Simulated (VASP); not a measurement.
# Co (I4/mmm) in VASP: single point with PBE

Aim: the single point of Co with PBE.

Everything below comes from runs of VASP 6.6.1. Logs are shortened: lines on timing, memory, paths and dates and some standing lists are left out, and cuts for length are marked.

**1. The cell of the first run**

The typed cell holds 2 atoms: a = 2.487 Å, b = 2.487 Å, c = 3.526 Å, α = 90.00°, β = 90.00°, γ = 90.00°.

**2. Single point, PBE, collinear spin, ferromagnetic start**

INCAR

```
SYSTEM = Co
PREC = Accurate ; ENCUT = 520
EDIFF = 1E-6 ; ISMEAR = 0
SIGMA = 0.1 ; LREAL = .FALSE.
LASPH = .TRUE. ; NELM = 150
ALGO = Normal ; ISIF = 2
LWAVE = .FALSE. ; LCHARG = .TRUE.
ISPIN = 2 ; MAGMOM = 1.91 1.91
LORBIT = 11 ; LMAXMIX = 4
GGA = PE ; LELF = .TRUE.
LVHAR = .TRUE. ; NBANDS = 20
```

KPOINTS

```
regular mesh
0
G
  16 16 12
  0 0 0
```

POSCAR

```
Co
1.0
    1.7583983248     -1.7583924587      0.0000000000
    1.7583983248      1.7583924587      0.0000000000
    0.0000000000      0.0000000000      3.5255888277
Co
2
Direct
    0.7500000000      0.2500000000      0.2500000000
    0.2500000000      0.7500000000      0.7500000000
```

Potentials or basis: VASP PAW PBE potentials, release 64 (Co).

Run with:

```
$ cat potpaw_PBE.64/Co/POTCAR > POTCAR
$ mpirun -np 1 vasp_std > vasp.out
```

OUTCAR:

```text
SYSTEM = Co
   PREC = Accurate
   ENCUT = 520
   EDIFF = 1E-6
   ISMEAR = 0
   LREAL = .FALSE.
   LASPH = .TRUE.
   NELM = 150
   ISIF = 2
   ISPIN = 2
   LORBIT = 11
   GGA = PE

 ion  position               nearest neighbor table
   1  0.750  0.250  0.250-   2 2.49   2 2.49   2 2.49   2 2.49   2 2.49   2 2.49   2 2.49   2 2.49

   2  0.250  0.750  0.750-   1 2.49   1 2.49   1 2.49   1 2.49   1 2.49   1 2.49   1 2.49   1 2.49

  LATTYP: Found a simple tetragonal cell.
 ALAT       =     2.4867466110
 C/A-ratio  =     1.4177515361

  Lattice vectors:

 A1 = (   1.7583983248,  -1.7583924587,   0.0000000000)
 A2 = (   1.7583983248,   1.7583924587,   0.0000000000)
 A3 = (   0.0000000000,   0.0000000000,   3.5255888277)

Analysis of symmetry for initial positions (statically):
=====================================================================
 Subroutine PRICEL returns following result:

  LATTYP: Found a body centered tetragonal cell.
 ALAT       =     2.4867466110
 C/A-ratio  =     1.4177515361
[... 12 lines left out ...]
 Subroutine GETGRP returns: Found 16 space group operations
 (whereof  4 operations were pure point group operations)
 out of a pool of 16 trial point group operations.

The static configuration has the point symmetry C_2h.
 The point group associated with its full space group is D_4h.

Analysis of symmetry for dynamics (positions and initial velocities):
=====================================================================
 Subroutine PRICEL returns following result:

  LATTYP: Found a body centered tetragonal cell.
 ALAT       =     2.4867466110
 C/A-ratio  =     1.4177515361
[... 12 lines left out ...]
 Subroutine GETGRP returns: Found 16 space group operations
 (whereof  4 operations were pure point group operations)
 out of a pool of 16 trial point group operations.

The dynamic configuration has the point symmetry C_2h.
 The point group associated with its full space group is D_4h.

Analysis of structural, dynamic, and magnetic symmetry:
=====================================================================
 Subroutine PRICEL returns following result:

  LATTYP: Found a body centered tetragonal cell.
 ALAT       =     2.4867466110
 C/A-ratio  =     1.4177515361
[... 12 lines left out ...]
 Subroutine GETGRP returns: Found 16 space group operations
 (whereof  4 operations were pure point group operations)
 out of a pool of 16 trial point group operations.

The overall configuration has the point symmetry C_2h.
 The point group associated with its full space group is D_4h.

 Subroutine INISYM returns: Found 16 space group operations
 (whereof  4 operations are pure point group operations),
 and found     2 'primitive' translations

----------------------------------------------------------------------------------------

                                     Primitive cell

  volume of cell :      10.9010

  direct lattice vectors                    reciprocal lattice vectors
     0.000000000 -1.758392459 -1.762794414     0.284349679 -0.284350628 -0.283640563
     0.000000000  1.758392459 -1.762794414     0.284349679  0.284350628 -0.283640563
     1.758398325  0.000000000  1.762794414     0.568699359  0.000000000  0.000000000

  length of vectors
     2.489857061  2.489857061  2.489861204     0.492099572  0.492099572  0.568699359

  position of ions in fractional coordinates (direct lattice)
     0.500000000  0.000000000  0.000000000

  ion indices of the primitive-cell ions
   primitive index   ion index
                 1           1

----------------------------------------------------------------------------------------

 KPOINTS: regular mesh

Automatic generation of k-mesh.
 Grid dimensions read from file:
 generate k-points for:   16   16   12

 Generating k-lattice:

  Cartesian coordinates                     Fractional coordinates (reciprocal lattice)
     0.017771855 -0.017771914  0.000000000     0.062500000 -0.000000000  0.000000000
     0.017771855  0.017771914  0.000000000    -0.000000000  0.062500000  0.000000000
     0.000000000  0.000000000  0.023636714     0.000000000  0.000000000  0.083333333

  Length of vectors
     0.025133240  0.025133240  0.023636714

  Shift w.r.t. Gamma in fractional coordinates (k-lattice)
     0.000000000  0.000000000  0.000000000

 Subroutine IBZKPT returns following result:
 ===========================================

 Found    315 irreducible k-points:

 Following reciprocal coordinates:
            Coordinates               Weight
  0.000000  0.000000  0.000000      1.000000
  0.062500 -0.000000  0.000000      4.000000
  0.125000 -0.000000  0.000000      4.000000
  0.187500 -0.000000  0.000000      4.000000
  0.250000 -0.000000  0.000000      4.000000
  0.312500 -0.000000  0.000000      4.000000
[... 16 lines left out ...]
  0.437500  0.125000  0.000000      8.000000
  0.500000  0.125000  0.000000      4.000000
 [... further k-points ...]
   k-points           NKPTS =    315   k-points in BZ     NKDIM =    315   number of bands    NBANDS=     20
   number of dos      NEDOS =    301   number of ions     NIONS =      2
   total plane-waves  NPLWV =   9072
   dimension x,y,z NGX =    18 NGY =   18 NGZ =   28
   dimension x,y,z NGXF=    36 NGYF=   36 NGZF=   56
   ions per type =               2
   NGX,Y,Z   is equivalent  to a cutoff of  12.03, 12.03, 13.20 a.u.
   NGXF,Y,Z  is equivalent  to a cutoff of  24.07, 24.07, 26.41 a.u.
 SYSTEM =  Co
   PREC   = accura    normal or accurate (medium, high low for compatibility)
   ISTART =      0    job   : 0-new  1-cont  2-samecut
   ICHARG =      2    charge: 1-file 2-atom 10-const
   ISPIN  =      2    spin polarized calculation?
   LNONCOLLINEAR =      F non collinear calculations
   LSORBIT =      F    spin-orbit coupling
   LASPH  =      T    aspherical Exc in radial PAW
   ENCUT  =  520.0 eV  38.22 Ry    6.18 a.u.   4.62  4.62  6.56*2*pi/ulx,y,z
   NELM   =    150;   NELMIN=  2; NELMDL= -5     # of ELM steps
   EDIFF  = 0.1E-05   stopping-criterion for ELM
   LREAL  =      F    real-space projection
   EDIFFG = 0.1E-04   stopping-criterion for IOM
   NSW    =      0    number of steps for IOM
   IBRION =     -1    ionic relax: 0-MD 1-quasi-New 2-CG
   NFREE  =      0    steps in history (QN), initial steepest desc. (CG)
   ISIF   =      2    stress and relaxation
   ISYM   =      2    0-nonsym 1-usesym 2-fastsym
   POTIM  = 0.5000    time-step for ionic-motion
   TEBEG  =    0.0;   TEEND  =   0.0 temperature during run
   PSTRESS=    0.0 pullay stress
   NELECT =      18.0000    total number of electrons
   NUPDOWN=      -1.0000    fix difference up-down
   EMIN   =  10.00;   EMAX   =-10.00  energy-range for DOS
   EFERMI =   0.00;   METHOD = LEGACY
   ISMEAR =     0;   SIGMA  =   0.10  broadening in eV -4-tet -1-fermi 0-gaus
   EFERMI_NEDOS =   21; number of points for ismear=-14 and -15
   IALGO  =     38    algorithm
   IMIX   =      4    mixing-type and parameters
     AMIX     =   0.40;   BMIX     =  1.00
     AMIX_MAG =   1.60;   BMIX_MAG =  1.00
  volume/ion in A,a.u.               =      10.90        73.56
  Fermi-wavevector in a.u.,A,eV,Ry     =   1.535798  2.902237 32.091727  2.358675
  Thomas-Fermi vector in A             =   2.642536
   LORBIT       =     11    0 simple, 1 ext, 2 COOP (PROOUT), +10 PAW based schemes
   GGA     = PE    functional components
   LHFCALC =     F    Hartree Fock is set to
   AEXX    =    0.0000 exact exchange contribution
   IVDW    =     0    specifies the selected vdW correction
   LEPSILON=     F    determine dielectric tensor
   LRPA    =     F    only Hartree local field effects (RPA)
 spin polarized calculation
 Gauss-broadening in eV      SIGMA  =   0.10
  energy-cutoff  :      520.00
  volume of cell :       21.80
 maximum number of plane-waves:       606
   NGX =  9   NGY =  9   NGZ = 13

 number of electron      18.0000014 magnetization       3.2642824

 Free energy of the ion-electron system (eV)
  ---------------------------------------------------
  ext. energy  EPLUGINS =         0.00000000
  ---------------------------------------------------
  free energy    TOTEN  =       -14.04374141 eV

  energy without entropy =      -14.03146453  energy(sigma->0) =      -14.03760297

 E-fermi :  10.2917     XC(G=0): -13.3769

 val. band max:       10.2897732589   @ k =   0.1250   0.1250   0.1667
 cond. band min:      10.2922121061   @ k =   0.3750   0.1250   0.0000
 fundamental gap:      0.0024388472
 Fermi energy:        10.2916621258

 spin component 1

 k-point     1 :       0.0000    0.0000    0.0000
  band No.  band energies     occupation
      1       1.2989      1.00000
      2       5.0201      1.00000
      3       5.6571      1.00000
      4       7.5710      1.00000
      5       7.5832      1.00000
      6       7.5833      1.00000
[... 541 lines left out ...]
     19      38.2078      0.00000
     20      38.2104      0.00000

 [... further k-points ...]

 spin component 2

 k-point     1 :       0.0000    0.0000    0.0000
  band No.  band energies     occupation
      1       1.3145      1.00000
      2       6.2010      1.00000
      3       6.9084      1.00000
      4       9.1303      1.00000
      5       9.1549      1.00000
      6       9.1550      1.00000
[... 541 lines left out ...]
     19      38.2994      0.00000
     20      38.2997      0.00000

 [... further k-points ...]

------------------------ aborting loop because EDIFF is reached ----------------------------------------

  FORCE on cell =-STRESS in cart. coord.  units (eV):
  Direction    XX          YY          ZZ          XY          YZ          ZX
  --------------------------------------------------------------------------------------
  -------------------------------------------------------------------------------------
  Total       -0.0950162     -0.0950156     -0.0895394      0.0000000      0.0000000      0.0000000
  in kB       -6.9825432     -6.9824966     -6.5800613      0.0000000      0.0000000      0.0000000
  external PRESSURE =      -6.8483670 kB  Pullay stress =       0.0000000 kB

 VOLUME and BASIS-vectors are now :
 -----------------------------------------------------------------------------
  energy-cutoff  :      520.00
  volume of cell :       21.80
      direct lattice vectors                 reciprocal lattice vectors
     1.758398325 -1.758392459  0.000000000     0.284349679 -0.284350628  0.000000000
     1.758398325  1.758392459  0.000000000     0.284349679  0.284350628  0.000000000
     0.000000000  0.000000000  3.525588828     0.000000000  0.000000000  0.283640563

 POSITION                                       TOTAL-FORCE (eV/Angst)
 -----------------------------------------------------------------------------------
      1.75840     -0.87920      0.88140        -0.000000      0.000000      0.000000
      1.75840      0.87920      2.64419         0.000000      0.000000      0.000000
 -----------------------------------------------------------------------------------
    total drift:                               -0.000000     -0.000000     -0.000000

  FREE ENERGIE OF THE ION-ELECTRON SYSTEM (eV)
  ---------------------------------------------------
  free  energy   TOTEN  =       -14.0437414133 eV

  energy  without entropy=      -14.0314645268  energy(sigma->0) =      -14.03760297

 total charge

# of ion       s       p       d       tot
------------------------------------------
    1        0.488   0.519   7.255   8.263
    2        0.488   0.519   7.255   8.263
--------------------------------------------------
tot          0.976   1.039  14.511  16.525

 magnetization (x)

# of ion       s       p       d       tot
------------------------------------------
    1       -0.013  -0.049   1.712   1.650
    2       -0.013  -0.049   1.712   1.650
--------------------------------------------------
tot         -0.026  -0.097   3.423   3.301
```

Run time: 2.3 min. Hardware: 1 thread of Intel Xeon Platinum 8488C (Sapphire Rapids), shared host; peak memory 0.28 GiB.

What came out:

| Quantity | Value |
| --- | --- |
| Free energy | -14.0437 eV |
| Pressure | -0.7 GPa |
| Net moment | 3.26 μB per cell |
| Site moments | Co +1.65 μB |
| Valence electrons inside the program's atomic spheres | Co 8.26 |

Levels at points of the mesh, in eV from the Fermi level:
Spin up:
```tsv
k point	band 8	band 9	band 10	band 11	band 12	band 13	band 14	band 15
(0.00, 0.00, 0.00)	-1.68	-0.91	-0.53	-0.53	2.46	9.48	14.88	14.88
(0.50, 0.00, 0.00)	-2.16	-1.55	-1.55	1.02	1.02	11.73	11.73	13.08
(0.50, 0.50, 0.00)	-0.53	-0.52	-0.52	2.52	2.52	9.54	9.54	14.81
(0.00, 0.00, 0.50)	-1.78	-1.78	-1.78	-1.30	-1.30	19.39	19.39	19.39
(0.50, 0.00, 0.50)	-0.79	-0.78	-0.78	-0.29	-0.29	6.08	6.08	21.56
(0.50, 0.50, 0.50)	-1.75	-0.52	-0.52	7.93	7.93	7.93	7.93	10.05
```
Spin down:
```csv
k point,band 6,band 7,band 8,band 9,band 10,band 11
"(0.00, 0.00, 0.00)",-1.14,0.29,0.31,1.18,1.29,1.29
"(0.50, 0.00, 0.00)",-1.70,-0.28,-0.28,0.15,0.15,2.48
"(0.50, 0.50, 0.00)",1.17,1.28,1.28,1.29,1.29,2.53
"(0.00, 0.00, 0.50)",-0.63,-0.13,-0.13,-0.13,-0.13,0.74
"(0.50, 0.00, 0.50)",-1.14,-0.34,-0.34,1.11,1.11,1.12
"(0.50, 0.50, 0.50)",-2.12,0.14,0.14,1.29,1.29,8.42
```
